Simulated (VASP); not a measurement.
A run of VASP 6.6.1:

Contents of INCAR:

```
ALGO     = Normal         # electronic algorithm
EDIFF    = 1E-6           # SCF threshold, eV
EFERMI   = MIDGAP       
ENCUT    = 260            # plane-wave cutoff, eV
GGA      = PS             # functional
GGA_COMPAT= False        
ISIF     = 2              # what is computed and relaxed
ISMEAR   = 0              # smearing method
LASPH    = True           # aspherical terms in the spheres
LCHARG   = False          # write CHGCAR
LREAL    = False          # projectors in reciprocal space
LWAVE    = False          # write WAVECAR
NELM     = 120            # most SCF steps
PREC     = Accurate       # precision mode
SIGMA    = 0.03           # smearing width, eV
```

The input KPOINTS:

```
Automatic mesh
0
Gamma
  6 6 3
  0 0 0
```

The input POSCAR:

```
MgTe
1.0
    4.5200000000      0.0000000000      0.0000000000
   -2.2600000000      3.9144348251      0.0000000000
    0.0000000000      0.0000000000      7.2567000000
Te Mg
2 2
Direct
    0.6666666700      0.3333333300      0.8850000000
    0.3333333300      0.6666666700      0.3850000000
    0.6666666700      0.3333333300      0.5000000000
    0.3333333300      0.6666666700      0.0068212800
```

Potentials or basis: VASP PAW PBE potentials, release 64 (Te, Mg).

The run is started by

```console
$ cat potpaw_PBE.64/Te/POTCAR potpaw_PBE.64/Mg/POTCAR > POTCAR
$ mpirun -np 1 vasp_std > vasp.out
```

Hardware: 1 thread of AMD EPYC 9R45 96-Core Processor (Zen 5) (shared host).

Task: How long does it take, and how much memory?

Result: It took 7.1 s on 1 thread of AMD EPYC 9R45 96-Core Processor (Zen 5), on a shared host, peak memory 0.12 GiB. Counts: scf iterations 13, k points 17.
